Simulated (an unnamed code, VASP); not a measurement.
## InP in VASP and in the unnamed code

```
In P
1.0
     0.00000    3.07490    2.92235
     3.07490    0.00000    2.92235
     3.07490    3.07490    0.00000
In P
1 1
Direct
  0.00000 0.00000 0.00000
  0.25000 0.25000 0.25000
```

Change from the starting cell: strained cell.

Alike in both runs: task relaxation of the atoms; functional PBE; k mesh 8 × 8 × 8; occupations gaussian, width 0.02 eV; no spin polarisation.

|  | VASP | unnamed code |
| --- | --- | --- |
| version | VASP 6.6.1 | unnamed code |
| potentials or method | VASP PAW PBE potentials, release 64 (In_d, P) | scalar-relativistic, plane waves, PAW |
| plane-wave cutoff (eV) | 450 | 420 |
| valence electrons in the cell | 18 | 18 |

The unnamed code gave:

| Quantity | Value |
| --- | --- |
| gap on the k mesh at the Fermi level, each at its own relaxed structure (eV) | 0.06 |

Task: Which values does VASP return?

Result: gap on the k mesh at the Fermi level, each at its own relaxed structure (eV): 0.05.

The unnamed code's warnings: stress scf threshold loose.

Noted on VASP's run: the relaxation stopped at its first step, so nothing moved.

Time and hardware:

- unnamed code: 1.4 s of wall time on 4 threads of an AMD EPYC 7R43 (Zen 3), started by `dft run input.yaml --threads 4 --pin off --max-ram 8192MiB --backend cpu --events-out ev --progress --plain --runs-dir out`.

Each run was timed once on a shared host, so it is rough. The unnamed code's time covers its whole relaxation. The unnamed code was a development build.
